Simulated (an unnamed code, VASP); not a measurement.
Given: the input of a run of the unnamed code on InAs.

Contents of input.yaml:

```yaml
crystal:
  lattice:
    - [0.0, 3.0379873375, 3.0379873375]
    - [3.0379873375, 0.0, 3.0379873375]
    - [3.0379873375, 3.0379873375, 0.0]
  atoms:
    - { symbol: In, position: [0.0, 0.0, 0.0] }
    - { symbol: As, position: [0.75, 0.75, 0.75] }
hamiltonian:
  xc: r2scan50
  pseudopotentials: { kind: paw }
kpoints:
  mp_grid: { grid: [4, 4, 4] }
scf:
  occupations: { method: fermi_dirac, width: 0.05 }
output:
  forces: true
  stress: true
  eigenvalues: true
```

Potentials or basis: unnamed-code PAW.

Launch:

```sh
$ dft run input.yaml --threads 2 --pin off --max-ram 5632MiB --backend cpu --events-out ev --progress --plain --runs-dir out
```

Problem. Set up the same calculation for VASP 6.6.1. Potentials there: VASP PAW PBE potentials, release 64 (In_d, As_d).

Solution. As run (the cutoff follows the program's own potentials):

POSCAR

```
InAs
1.0
    0.0000000000      3.0379873375      3.0379873375
    3.0379873375      0.0000000000      3.0379873375
    3.0379873375      3.0379873375      0.0000000000
In As
1 1
Direct
    0.0000000000      0.0000000000      0.0000000000
    0.7500000000      0.7500000000      0.7500000000
```

File INCAR.step1:

```
PREC = Accurate ; ENCUT = 440
EDIFF = 1E-5 ; ISMEAR = -1
SIGMA = 0.05 ; LREAL = False
LASPH = True ; NELM = 120
ALGO = Normal ; ISIF = 2
LWAVE = True ; NBANDS = 21
GGA = PE ; GGA_COMPAT = False
```

The input INCAR.step2:

```
PREC = Accurate ; ENCUT = 440
EDIFF = 1E-6 ; ISMEAR = -1
SIGMA = 0.05 ; LREAL = False
LASPH = True ; NELM = 120
ALGO = Normal ; ISIF = 2
LWAVE = False ; LCHARG = True
METAGGA = R2SCAN ; LHFCALC = True
AEXX = 0.5 ; LMIXTAU = True
PRECFOCK = Normal ; LELF = True
LVHAR = True ; NBANDS = 21
ISTART = 1 ; GGA_COMPAT = False
```

KPOINTS

```
regular mesh
0
Gamma
  4 4 4
```

Potentials or basis: VASP PAW PBE potentials, release 64 (In_d, As_d).

Command:

```bash
$ cat potpaw_PBE.64/In_d/POTCAR potpaw_PBE.64/As_d/POTCAR > POTCAR
$ cp INCAR.step1 INCAR
$ mpirun -np 1 vasp_std > vasp.out
$ cp INCAR.step2 INCAR
$ mpirun -np 1 vasp_std > vasp.out
```

Both were run:

|  | VASP | unnamed code | unnamed code less VASP |
| --- | --- | --- | --- |
| gap on the k mesh at the Fermi level (eV) | 2.75 | 2.66 | -0.085 |
| least direct gap on the mesh (eV) | 2.75 | 2.66 | -0.085 |

VASP's potentials were made for PBE, not for r2SCAN50.

The k mesh is coarse, so the values compare programs but aren't converged.

Cost of the runs:

|  | unnamed code | VASP |
| --- | --- | --- |
| wall time | 18 s | not given |
| run on | 2 threads | 1 core |
| processor | Arm Neoverse V2 | AMD EPYC 7R13 (Zen 3) |
| launch command | `dft run input.yaml --threads 2 --pin off --max-ram 5632MiB --backend cpu --events-out ev --progress --plain --runs-dir out` | `mpirun -np 1 vasp_std > vasp.out` |

Each run was timed once on a host shared with other jobs, which can slow it. A run may also have computed things that aren't shown. The unnamed code was a development build.
